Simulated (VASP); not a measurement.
The system is Mg3Sb2.

```
Sb Mg
1.0
     4.64230    0.00000    0.00000
    -2.32115    4.02035    0.00000
     0.00000    0.00000    7.33933
Sb Mg
2 3
Direct
  0.66667 0.33333 0.76500
  0.33333 0.66667 0.23500
  0.00000 0.00000 0.00000
  0.66667 0.33333 0.37000
  0.33333 0.66667 0.63000
```

This cell differs from its parent crystal: volume scaled by 1.04.

Base run:

```yaml
Program: VASP 6.6.1
Functional: PBEsol
Potentials_or_basis: VASP PAW PBE potentials, release 64 (Sb, Mg)
Cutoff: 600 eV
k_mesh: 7 × 7 × 4
Occupations: fermi-dirac, width 0.05 eV
Spin: no spin polarisation
```

Its results: band gap on the k mesh 0.29 eV, indirect (least direct gap 0.91 eV); pressure -2.0 GPa; largest force 0.344 eV/Å.

Question: The run is repeated on the same cell with these changes: functional from PBEsol to PBE. What comes out?

Answer: Band gap on the k mesh 0.29 eV, indirect (least direct gap 0.96 eV); pressure -0.8 GPa; largest force 0.364 eV/Å.

PBE binds less tightly than PBEsol, so the same cell stands under more pressure.

Caveats: spin-orbit coupling is left out, which moves the levels of the heavy elements; the PAW data sets were made with another functional, which shifts forces and pressure a little (some runs).

A k mesh can miss the band edges.

Wall times with 5 atoms in the input: PBE single point, 52 s on one MPI rank of Intel Xeon 6975P-C (Granite Rapids); PBEsol single point, 65 s on one MPI rank of Intel Xeon Platinum 8175M (Skylake/Cascade Lake). Launch command: `mpirun -np 1 vasp_std > vasp.out`. Each time covers all that its run computed. The hosts were shared, so the times are rough.
